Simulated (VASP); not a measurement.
# Mn: single point with LDA

Crystal: Mn.

```xyz
2
Lattice="2.3997 0.0000 0.0000 -1.1999 2.0782 0.0000 0.0000 0.0000 3.8696" Properties=species:S:1:pos:R:3 pbc="T T T"
Mn    0.0000    1.3855    0.9674
Mn    1.1999    0.6927    2.9022
```

This cell differs from its parent crystal: volume scaled by 0.96.

* Program: VASP 6.6.1
* Task: single point
* Functional: LDA
* Potentials or basis: VASP PAW LDA potentials, release 64 (Mn_pv)
* Cutoff: 520 eV
* k mesh: 17 × 17 × 9
* Occupations: fermi-dirac, width 0.1 eV
* Spin: no spin polarisation
* Dipole correction: no
* Further INCAR settings: ALGO = Normal; EDIFF = 1e-07; NBANDS = 20

```json
{"Pressure": "15.4 GPa", "Band gap on the k mesh": "zero (band 13 reaches 12.90 eV, above the bottom of band 14 at 10.61 eV)"}
```

Stress tensor (GPa, compression positive):
```
15.40  0.00  0.00
 0.00 15.40  0.00
 0.00  0.00 15.27
```

Levels at points of the mesh, in eV from the Fermi level:
```tsv
k point	band 9	band 10	band 11	band 12	band 13	band 14	band 15	band 16	band 17	band 18
(0.00, 0.00, 0.00)	-1.14	-1.14	-1.12	-0.58	-0.58	0.01	0.01	1.08	1.86	1.86
```

It took 28 s on 1 thread of AMD EPYC 9R45 96-Core Processor (Zen 5), with other jobs on the host, peak memory 0.13 GiB.

Caveat: the run has no spin polarisation. Spin polarisation is off, so any magnetic state and its effect on volume and gap are missing.
